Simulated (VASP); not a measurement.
## LiMg6Mo: single point with BLYP

Crystal: LiMg6Mo.

```
CELL_PARAMETERS angstrom
4.23677 -0.01542 0.00428
-0.01081 4.22509 4.45362
0.01943 -4.27714 4.50431
ATOMIC_POSITIONS crystal
Mo 0.00000 0.12263 0.12263
Mg 0.50000 0.35408 0.35408
Mg 0.50000 0.89297 0.89297
Mg 0.50000 0.36744 0.88049
Mg 0.50000 0.88049 0.36744
Mg 0.00000 0.12829 0.62259
Mg 0.00000 0.62259 0.12829
Li 0.00000 0.63151 0.63151
```

```yaml
Program: VASP 6.6.1
Task: single point
Functional: BLYP
Potentials_or_basis: VASP PAW PBE potentials, release 64 (Mo_sv, Mg, Li_sv)
Cutoff: 520 eV
k_mesh: 6 × 5 × 5
Occupations: methfessel-paxton, width 0.1 eV
Spin: no spin polarisation
Dipole_correction: no
Further_INCAR_settings: ALGO = Fast; EDIFF = 1e-07; NBANDS = 24
```

```
Largest force          : 0.066 eV/Å
Band gap on the k mesh : zero (an odd number of electrons rules out a gap without spin polarisation)
```

Forces in eV/Å, atoms in the order of the input:
```
Mo   0.000  0.000  0.034
Mg  -0.001  0.017 -0.052
Mg   0.001 -0.017  0.064
Mg   0.001 -0.039  0.029
Mg  -0.002  0.038 -0.007
Mg  -0.002 -0.037 -0.009
Mg   0.002  0.039 -0.012
Li   0.001 -0.002 -0.046
```

Levels at points of the mesh, in eV from the Fermi level:
```
           k point  band 10  band 11  band 12  band 13  band 14  band 15  band 16  band 17  band 18  band 19
(0.00, 0.00, 0.00)    -2.52    -0.97    -0.52    -0.38    -0.36     0.12     0.71     0.80     0.85     2.15
(0.50, 0.00, 0.00)    -1.88    -1.61    -0.89    -0.84    -0.79    -0.55     0.67     0.70     1.11     1.24
```

Wall time 5.1 min on 1 thread of Intel(R) Xeon(R) 6975P-C (Granite Rapids) (shared host), peak memory 0.45 GiB.

Caveat: the PAW data sets were made with another functional, which shifts forces and pressure a little.
